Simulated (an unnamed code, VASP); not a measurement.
ZrH2 in VASP and in the unnamed code

INCAR

```
SYSTEM = ZrH2
PREC = Accurate ; ENCUT = 520
EDIFF = 1E-6 ; ISMEAR = 0
SIGMA = 0.1 ; LREAL = .False.
LASPH = .True. ; NELM = 80
ALGO = Normal ; ISIF = 2
LWAVE = .False. ; LCHARG = .True.
GGA = PE ; LELF = .True.
LVHAR = .True. ; NBANDS = 23
```

The input KPOINTS:

```
regular mesh
0
Gamma
  4 4 4
  0 0 0
```

File POSCAR:

```
ZrH2
1.0
    4.0589902000      0.0000000000      0.0000000000
    0.0000000000      4.0589902000      0.0000000000
    0.0000000000      0.0000000000      4.8099428500
Zr H
2 4
Direct
    0.5000000000      0.5000000000      0.5481976500
    0.5000000000      0.5000000000      0.0481976500
    0.8396427100      0.5000000000      0.8007508700
    0.1603572900      0.5000000000      0.8007508700
    0.5000000000      0.8396427100      0.3007508700
    0.5000000000      0.1603572900      0.3007508700
```

Input for the unnamed code:

```yaml
crystal:
  lattice:
    - [4.0589902, 0.0, 0.0]
    - [0.0, 4.0589902, 0.0]
    - [0.0, 0.0, 4.80994285]
  atoms:
    - { symbol: Zr, position: [0.5, 0.5, 0.54819765] }
    - { symbol: Zr, position: [0.5, 0.5, 0.04819765] }
    - { symbol: H, position: [0.83964271, 0.5, 0.80075087] }
    - { symbol: H, position: [0.16035729, 0.5, 0.80075087] }
    - { symbol: H, position: [0.5, 0.83964271, 0.30075087] }
    - { symbol: H, position: [0.5, 0.16035729, 0.30075087] }
basis:
  ecutwfc: 420
kpoints:
  mp_grid: { grid: [4, 4, 4] }
hamiltonian:
  xc: pbe
scf:
  occupations: { method: gaussian, width: 0.1 }
  lower_state_search: "off"
output:
  forces: true
  stress: true
  eigenvalues: true
```

Alike in both runs: task single point; functional PBE; k mesh 4 × 4 × 4; occupations gaussian, width 0.1 eV; no spin polarisation.

|  | VASP | unnamed code |
| --- | --- | --- |
| version | VASP 6.6.1 | unnamed code |
| potentials or method | VASP PAW PBE potentials, release 64 (Zr_sv, H), cutoff 520 eV | scalar-relativistic, plane waves, PAW |
| valence electrons in the cell | 28 | 28 |

The unnamed code gave:

| Item | Value |
| --- | --- |
| gap on the k mesh at the Fermi level (eV) | none |
| pressure (GPa) | 22.8 |
| traceless stress, the component that is largest in VASP (GPa) | 26.13 |
| rms of the force components (eV/Å) | 0.438 |

Question: Which values does VASP return?

Answer: gap on the k mesh at the Fermi level (eV): none; pressure (GPa): 22.8; traceless stress, the component that is largest in VASP (GPa): 26.42; rms of the force components (eV/Å): 0.437.

Atom by atom the forces differ by 0.001 eV/Å (rms over components). A gap of «none» marks a metal or a gap that the smearing closes.

The k mesh is coarse, so the values compare programs but aren't converged.

Run times:

- unnamed code: 2.8 s of wall time on 1 thread of an Intel Xeon Platinum 8259CL (Skylake/Cascade Lake), started by `dft run input.yaml --threads 1 --pin off --max-ram 2560MiB --backend cpu --events-out ev --progress --plain --runs-dir out`.

Each run was timed once on a shared host, so it is rough. A time includes anything else that the run computed. The unnamed code was a development build.
